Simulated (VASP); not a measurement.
# InP (F-43m) in VASP: single point with LDA

Aim: the single point of InP with LDA.

Program: VASP 6.6.1. These are calculated values, not measurements. Logs are shortened: lines on timing, memory, paths and dates and some standing lists are left out, and cuts for length are marked.

## Step 1: The cell of the first run

Symmetry: F-43m, No. 216, cubic system. The conventional cell has a = 5.861 Å, b = 5.861 Å, c = 5.861 Å, α = 90.00°, β = 90.00°, γ = 90.00°. In (site symmetry -43m) has 4 P at 2.54 Å within 3.3 Å. Within 3.3 Å of P (site symmetry -43m) lie 4 In at 2.54 Å.

## Step 2: Single point, LDA

File INCAR:

```
ALGO = Normal
EDIFF = 1E-6
ENCUT = 500
GGA = CA
GGA_COMPAT = F
ISIF = 2
ISMEAR = 0
LASPH = T
LCHARG = F
LREAL = F
LWAVE = F
NBANDS = 16
NELM = 120
PREC = Accurate
SIGMA = 0.05
```

File KPOINTS:

```
k-points
0
Gamma
  10 10 10
```

File POSCAR:

```
InP
1.0
    0.0000000000      2.9305000000      2.9305000000
    2.9305000000      0.0000000000      2.9305000000
    2.9305000000      2.9305000000      0.0000000000
In P
1 1
Direct
    0.0000000000      0.0000000000      0.0000000000
    0.7500000000      0.7500000000      0.7500000000
```

Potentials or basis: VASP PAW LDA potentials, release 64 (In_d, P).

The run is started by

```sh
> cat potpaw_LDA.64/In_d/POTCAR potpaw_LDA.64/P/POTCAR > POTCAR
> mpirun -np 1 vasp_std > vasp.out
```

OUTCAR:

```text
EDIFF = 1E-6
   ENCUT = 500
   GGA = CA
   ISIF = 2
   ISMEAR = 0
   LASPH = T
   LREAL = F
   NELM = 120
   PREC = Accurate

 ion  position               nearest neighbor table
   1  0.000  0.000  0.000-   2 2.54   2 2.54   2 2.54   2 2.54
   2  0.750  0.750  0.750-   1 2.54   1 2.54   1 2.54   1 2.54

  LATTYP: Found a face centered cubic cell.
 ALAT       =     5.8610000000

  Lattice vectors:

 A1 = (   0.0000000000,   2.9305000000,   2.9305000000)
 A2 = (   2.9305000000,   0.0000000000,   2.9305000000)
 A3 = (   2.9305000000,   2.9305000000,   0.0000000000)

Analysis of symmetry for initial positions (statically):
=====================================================================
 Subroutine PRICEL returns:
 Original cell was already a primitive cell.

 Routine SETGRP: Setting up the symmetry group for a
 face centered cubic supercell.

 Subroutine GETGRP returns: Found 24 space group operations
 (whereof 24 operations were pure point group operations)
 out of a pool of 48 trial point group operations.

The static configuration has the point symmetry T_d .

Analysis of symmetry for dynamics (positions and initial velocities):
=====================================================================
 Subroutine PRICEL returns:
 Original cell was already a primitive cell.

 Routine SETGRP: Setting up the symmetry group for a
 face centered cubic supercell.

 Subroutine GETGRP returns: Found 24 space group operations
 (whereof 24 operations were pure point group operations)
 out of a pool of 48 trial point group operations.

The dynamic configuration has the point symmetry T_d .

 Subroutine INISYM returns: Found 24 space group operations
 (whereof 24 operations are pure point group operations),
 and found     1 'primitive' translations

----------------------------------------------------------------------------------------

                                     Primitive cell

  volume of cell :      50.3333

  direct lattice vectors                    reciprocal lattice vectors
     0.000000000  2.930500000  2.930500000    -0.170619348  0.170619348  0.170619348
     2.930500000  0.000000000  2.930500000     0.170619348 -0.170619348  0.170619348
     2.930500000  2.930500000  0.000000000     0.170619348  0.170619348 -0.170619348

  length of vectors
     4.144352845  4.144352845  4.144352845     0.295521380  0.295521380  0.295521380

  position of ions in fractional coordinates (direct lattice)
     0.000000000  0.000000000  0.000000000
     0.750000000  0.750000000  0.750000000

  ion indices of the primitive-cell ions
   primitive index   ion index
                 1           1
                 2           2

----------------------------------------------------------------------------------------

 KPOINTS: k-points

Automatic generation of k-mesh.
 Grid dimensions read from file:
 generate k-points for:   10   10   10

 Generating k-lattice:

  Cartesian coordinates                     Fractional coordinates (reciprocal lattice)
    -0.017061935  0.017061935  0.017061935     0.100000000  0.000000000  0.000000000
     0.017061935 -0.017061935  0.017061935     0.000000000  0.100000000  0.000000000
     0.017061935  0.017061935 -0.017061935     0.000000000  0.000000000  0.100000000

  Length of vectors
     0.029552138  0.029552138  0.029552138

  Shift w.r.t. Gamma in fractional coordinates (k-lattice)
     0.000000000  0.000000000  0.000000000

 Subroutine IBZKPT returns following result:
 ===========================================

 Found     47 irreducible k-points:

 Following reciprocal coordinates:
            Coordinates               Weight
  0.000000  0.000000  0.000000      1.000000
  0.100000  0.000000  0.000000      8.000000
  0.200000  0.000000  0.000000      8.000000
  0.300000  0.000000  0.000000      8.000000
  0.400000  0.000000  0.000000      8.000000
  0.500000  0.000000  0.000000      4.000000
[... 16 lines left out ...]
  0.300000  0.300000  0.000000      6.000000
  0.400000  0.300000  0.000000     24.000000
 [... further k-points ...]
   k-points           NKPTS =     47   k-points in BZ     NKDIM =     47   number of bands    NBANDS=     16
   number of dos      NEDOS =    301   number of ions     NIONS =      2
   total plane-waves  NPLWV =  27000
   dimension x,y,z NGX =    30 NGY =   30 NGZ =   30
   dimension x,y,z NGXF=    60 NGYF=   60 NGZF=   60
   ions per type =               1   1
   NGX,Y,Z   is equivalent  to a cutoff of  12.03, 12.03, 12.03 a.u.
   NGXF,Y,Z  is equivalent  to a cutoff of  24.07, 24.07, 24.07 a.u.
 SYSTEM =  unknown system
   PREC   = accura    normal or accurate (medium, high low for compatibility)
   ISTART =      0    job   : 0-new  1-cont  2-samecut
   ICHARG =      2    charge: 1-file 2-atom 10-const
   ISPIN  =      1    spin polarized calculation?
   LNONCOLLINEAR =      F non collinear calculations
   LSORBIT =      F    spin-orbit coupling
   LASPH  =      T    aspherical Exc in radial PAW
   ENCUT  =  500.0 eV  36.75 Ry    6.06 a.u.   7.56  7.56  7.56*2*pi/ulx,y,z
   NELM   =    120;   NELMIN=  2; NELMDL= -5     # of ELM steps
   EDIFF  = 0.1E-05   stopping-criterion for ELM
   LREAL  =      F    real-space projection
   EDIFFG = 0.1E-04   stopping-criterion for IOM
   NSW    =      0    number of steps for IOM
   IBRION =     -1    ionic relax: 0-MD 1-quasi-New 2-CG
   NFREE  =      0    steps in history (QN), initial steepest desc. (CG)
   ISIF   =      2    stress and relaxation
   ISYM   =      2    0-nonsym 1-usesym 2-fastsym
   POTIM  = 0.5000    time-step for ionic-motion
   TEBEG  =    0.0;   TEEND  =   0.0 temperature during run
   PSTRESS=    0.0 pullay stress
   NELECT =      18.0000    total number of electrons
   NUPDOWN=      -1.0000    fix difference up-down
   EMIN   =  10.00;   EMAX   =-10.00  energy-range for DOS
   EFERMI =   0.00;   METHOD = LEGACY
   ISMEAR =     0;   SIGMA  =   0.05  broadening in eV -4-tet -1-fermi 0-gaus
   EFERMI_NEDOS =   21; number of points for ismear=-14 and -15
   IALGO  =     38    algorithm
   IMIX   =      4    mixing-type and parameters
     AMIX     =   0.40;   BMIX     =  1.00
     AMIX_MAG =   1.60;   BMIX_MAG =  1.00
  volume/ion in A,a.u.               =      25.17       169.83
  Fermi-wavevector in a.u.,A,eV,Ry     =   1.162021  2.195901 18.371846  1.350293
  Thomas-Fermi vector in A             =   2.298587
   LORBIT       =      0    0 simple, 1 ext, 2 COOP (PROOUT), +10 PAW based schemes
   GGA     = CA    functional components
   LHFCALC =     F    Hartree Fock is set to
   AEXX    =    0.0000 exact exchange contribution
   IVDW    =     0    specifies the selected vdW correction
   LEPSILON=     F    determine dielectric tensor
   LRPA    =     F    only Hartree local field effects (RPA)
 non-spin polarized calculation
 Gauss-broadening in eV      SIGMA  =   0.05
  energy-cutoff  :      500.00
  volume of cell :       50.33
 maximum number of plane-waves:      1298
   NGX = 15   NGY = 15   NGZ = 15

 number of electron      18.0000009 magnetization

 Free energy of the ion-electron system (eV)
  ---------------------------------------------------
  ext. energy  EPLUGINS =         0.00000000
  ---------------------------------------------------
  free energy    TOTEN  =        -9.67125724 eV

  energy without entropy =       -9.67125724  energy(sigma->0) =       -9.67125724

 E-fermi :   5.2821     XC(G=0):  -9.6110

 val. band max:        5.0078249751   @ k =   0.0000   0.0000   0.0000
 cond. band min:       5.5188640607   @ k =   0.0000   0.0000   0.0000
 fundamental gap:      0.5110390856
 Fermi energy:         5.2820627621

 k-point     1 :       0.0000    0.0000    0.0000
  band No.  band energies     occupation
      1      -9.1776      2.00000
      2      -9.1776      2.00000
      3      -9.1776      2.00000
      4      -9.0225      2.00000
      5      -9.0225      2.00000
      6      -6.5373      2.00000
[... 8 lines left out ...]
     15      14.4587      0.00000
     16      14.4587      0.00000

 k-point     2 :       0.1000    0.0000    0.0000
  band No.  band energies     occupation
      1      -9.1900      2.00000
      2      -9.1726      2.00000
      3      -9.1726      2.00000
      4      -9.0226      2.00000
      5      -9.0226      2.00000
      6      -6.4215      2.00000
[... 8 lines left out ...]
     15      13.9304      0.00000
     16      13.9304      0.00000

 k-point     3 :       0.2000    0.0000    0.0000
  band No.  band energies     occupation
      1      -9.2213      2.00000
      2      -9.1605      2.00000
      3      -9.1605      2.00000
      4      -9.0216      2.00000
      5      -9.0216      2.00000
      6      -6.0883      2.00000
[... 8 lines left out ...]
     15      13.4942      0.00000
     16      14.1414      0.00000

 k-point     4 :       0.3000    0.0000    0.0000
  band No.  band energies     occupation
      1      -9.2579      2.00000
      2      -9.1481      2.00000
      3      -9.1481      2.00000
      4      -9.0176      2.00000
      5      -9.0176      2.00000
      6      -5.5878      2.00000
[... 8 lines left out ...]
     15      13.7790      0.00000
     16      13.7790      0.00000
[... 324 lines left out ...]
 k-point    22 :      -0.2000    0.2000    0.0000
  band No.  band energies     occupation
      1      -9.2680      2.00000
      2      -9.1398      2.00000
      3      -9.1385      2.00000
      4      -9.0276      2.00000
      5      -9.0143      2.00000
      6      -5.4186      2.00000
[... 8 lines left out ...]
     15      15.1427      0.00000
     16      16.1559      0.00000

 k-point    23 :       0.3000    0.3000    0.0000
  band No.  band energies     occupation
      1      -9.3071      2.00000
      2      -9.1094      2.00000
      3      -9.1094      2.00000
      4      -9.0552      2.00000
      5      -8.9992      2.00000
      6      -5.2720      2.00000
[... 8 lines left out ...]
     15      15.2025      0.00000
     16      17.7192      0.00000

 k-point    24 :       0.4000    0.3000    0.0000
  band No.  band energies     occupation
      1      -9.3266      2.00000
      2      -9.1001      2.00000
      3      -9.0967      2.00000
      4      -9.0589      2.00000
      5      -8.9955      2.00000
      6      -4.8446      2.00000
[... 8 lines left out ...]
     15      15.6171      0.00000
     16      17.5993      0.00000

 [... further k-points ...]

------------------------ aborting loop because EDIFF is reached ----------------------------------------

  FORCE on cell =-STRESS in cart. coord.  units (eV):
  Direction    XX          YY          ZZ          XY          YZ          ZX
  --------------------------------------------------------------------------------------
  -------------------------------------------------------------------------------------
  Total       -0.3716545     -0.3716545     -0.3716545      0.0000000      0.0000000     -0.0000000
  in kB      -11.8302728    -11.8302728    -11.8302728      0.0000000      0.0000000     -0.0000000
  external PRESSURE =     -11.8302728 kB  Pullay stress =       0.0000000 kB

 VOLUME and BASIS-vectors are now :
 -----------------------------------------------------------------------------
  energy-cutoff  :      500.00
  volume of cell :       50.33
      direct lattice vectors                 reciprocal lattice vectors
     0.000000000  2.930500000  2.930500000    -0.170619348  0.170619348  0.170619348
     2.930500000  0.000000000  2.930500000     0.170619348 -0.170619348  0.170619348
     2.930500000  2.930500000  0.000000000     0.170619348  0.170619348 -0.170619348

 POSITION                                       TOTAL-FORCE (eV/Angst)
 -----------------------------------------------------------------------------------
      0.00000      0.00000      0.00000        -0.000000     -0.000000     -0.000000
      4.39575      4.39575      4.39575         0.000000      0.000000      0.000000
 -----------------------------------------------------------------------------------
    total drift:                               -0.000000     -0.000000      0.000000

  FREE ENERGIE OF THE ION-ELECTRON SYSTEM (eV)
  ---------------------------------------------------
  free  energy   TOTEN  =        -9.6712572351 eV

  energy  without entropy=       -9.6712572351  energy(sigma->0) =       -9.67125724
```

Wall time 23 s (1 thread of Intel Xeon Platinum 8375C at 2.90GHz (Ice Lake), shared host); peak memory 0.17 GiB.

Results:

| Property | Result |
| --- | --- |
| Free energy | -9.6713 eV |
| Pressure | -1.2 GPa |
| Band gap on the k mesh | 0.51 eV |

Caveat: semilocal functionals underestimate gaps, and a narrow one can read as zero; spin-orbit coupling is left out, which moves the levels of the heavy elements. Expect the measured gap to be larger: semilocal functionals such as LDA lack the derivative discontinuity.
